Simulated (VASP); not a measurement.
Set up this calculation in VASP 6.6.1, as the native input.

```yaml
Task: single point
Functional: PBE
Potentials_or_basis: VASP PAW PBE potentials, release 64 (Sn_d, Si, C)
Cutoff: 520 eV
k_mesh: 3 × 3 × 3
Occupations: fermi-dirac, width 0.01 eV
Spin: no spin polarisation
Dipole_correction: no
Further_INCAR_settings: LREAL = Auto; ALGO = Normal; EDIFF = 1e-07; NBANDS = 146
```

The structure of Si26SnC27 (a cell with a defect) lies in POSCAR:

```
Si26SnC27
1.0
    0.0000000000      6.5370000000      6.5370000000
    6.5370000000      0.0000000000      6.5370000000
    6.5370000000      6.5370000000      0.0000000000
Sn Si C
1 26 27
Direct
    0.0000000000      0.0000000000      0.0000000000
    0.0006218388      0.0006218388      0.3360476746
    0.0006218388      0.0006218388      0.6627086477
    0.0006218388      0.3360476746      0.0006218388
    0.0001722707      0.3332759098      0.3332759098
    0.0006218388      0.3360476746      0.6627086477
    0.0006218388      0.6627086477      0.0006218388
    0.0006218388      0.6627086477      0.3360476746
   -0.0000158620      0.6666719540      0.6666719540
    0.3360476746      0.0006218388      0.0006218388
    0.3332759098      0.0001722707      0.3332759098
    0.3360476746      0.0006218388      0.6627086477
    0.3332759098      0.3332759098      0.0001722707
    0.3332759098      0.3332759098      0.3332759098
    0.3333152372      0.3333152372      0.6666847628
    0.3360476746      0.6627086477      0.0006218388
    0.3333152372      0.6666847628      0.3333152372
    0.3333152372      0.6666847628      0.6666847628
    0.6627086477      0.0006218388      0.0006218388
    0.6627086477      0.0006218388      0.3360476746
    0.6666719540     -0.0000158620      0.6666719540
    0.6627086477      0.3360476746      0.0006218388
    0.6666847628      0.3333152372      0.3333152372
    0.6666847628      0.3333152372      0.6666847628
    0.6666719540      0.6666719540     -0.0000158620
    0.6666847628      0.6666847628      0.3333152372
    0.6666719540      0.6666719540      0.6666719540
    0.0916209748      0.0916209748      0.0916209748
    0.0835473865      0.0835473865      0.4164526135
    0.0916209748      0.0916209748      0.7251370755
    0.0835473865      0.4164526135      0.0835473865
    0.0835473865      0.4164526135      0.4164526135
    0.0831877495      0.4164021191      0.7502050657
    0.0916209748      0.7251370755      0.0916209748
    0.0831877495      0.7502050657      0.4164021191
    0.0831877495      0.7502050657      0.7502050657
    0.4164526135      0.0835473865      0.0835473865
    0.4164526135      0.0835473865      0.4164526135
    0.4164021191      0.0831877495      0.7502050657
    0.4164526135      0.4164526135      0.0835473865
    0.4166494027      0.4166494027      0.4166494027
    0.4166494027      0.4166494027      0.7500517920
    0.4164021191      0.7502050657      0.0831877495
    0.4166494027      0.7500517920      0.4166494027
    0.4164021191      0.7502050657      0.7502050657
    0.7251370755      0.0916209748      0.0916209748
    0.7502050657      0.0831877495      0.4164021191
    0.7502050657      0.0831877495      0.7502050657
    0.7502050657      0.4164021191      0.0831877495
    0.7500517920      0.4166494027      0.4166494027
    0.7502050657      0.4164021191      0.7502050657
    0.7502050657      0.7502050657      0.0831877495
    0.7502050657      0.7502050657      0.4164021191
    0.7500000000      0.7500000000      0.7500000000
```

These files were run (other wordings do the same):

INCAR

```
SYSTEM = Si26SnC27
ALGO     = Normal         ! electronic algorithm
EDIFF    = 1E-7           ! SCF threshold, eV
ENCUT    = 520            ! plane-wave cutoff, eV
GGA      = PE             ! functional
ISIF     = 2              ! what is computed and relaxed
ISMEAR   = -1             ! smearing method
LASPH    = .True.         ! aspherical terms in the spheres
LCHARG   = .False.        ! write CHGCAR
LREAL    = Auto         
LWAVE    = .False.        ! write WAVECAR
NBANDS   = 146            ! bands
NELM     = 100            ! most SCF steps
PREC     = Accurate       ! precision mode
SIGMA    = 0.01           ! smearing width, eV
```

KPOINTS

```
k-points
0
Gamma
  3 3 3
  0 0 0
```

Potentials or basis: VASP PAW PBE potentials, release 64 (Sn_d, Si, C).

Run with:

```console
$ cat potpaw_PBE.64/Sn_d/POTCAR potpaw_PBE.64/Si/POTCAR potpaw_PBE.64/C/POTCAR > POTCAR
$ mpirun -np 1 vasp_std > vasp.out
```

Results of the run:

```json
{
 "Pressure": "7.2 GPa",
 "Largest force": "0.021 eV/Å",
 "Band gap on the k mesh": "1.46 eV"
}
```

Caveat: spin-orbit coupling is left out, which moves the levels of the heavy elements.

Run time: 9.3 min on 1 thread of Intel(R) Xeon(R) 6975P-C (Granite Rapids) (shared host), peak memory 0.79 GiB.
